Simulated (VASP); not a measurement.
Crystal: Fe.

```
CELL_PARAMETERS angstrom
-2.91000 2.91000 2.91000
1.45500 -1.45500 1.45500
1.45500 1.45500 -1.45500
ATOMIC_POSITIONS crystal
Fe 0.00000 0.00000 0.00000
Fe 0.50000 0.00000 0.00000
```

Base run:

```yaml
Program: VASP 6.6.1
Functional: r2SCAN
Potentials_or_basis: VASP PAW PBE potentials, release 64 (Fe)
Cutoff: 520 eV
k_mesh: 7 × 14 × 14
Occupations: fermi-dirac, width 0.1 eV
Spin: collinear spin
Starting_moments: "[0.0, 4.0] μB"
```

Its results: pressure -6.7 GPa; net moment 5.44 μB per cell; site moments Fe +2.80 μB.

Q: The run is repeated on the same cell with these changes: spin from collinear spin to collinear spin, antiferromagnetic start; moments at the start from [0.0, 4.0] to [2.6, -2.6]. What comes out?

A: Pressure -7.6 GPa; net moment 0.00 μB per cell; site moments Fe +2.71, -2.71 μB.

Caveats: the cell stands under tension; the PAW data sets were made with another functional, which shifts forces and pressure a little; the antiferromagnetic order is the one typed at the start, and another may lie lower (at least some runs).

Cost: of two timed runs behind this (r2SCAN single point; inputs of 2 atoms), the shorter needed 6.3 min of wall time and the longer 7.2 min, on one MPI rank of Intel Xeon 6975P-C (Granite Rapids). Launch command: `mpirun -np 1 vasp_std > vasp.out`. The hosts were shared with other jobs, which can slow a run.
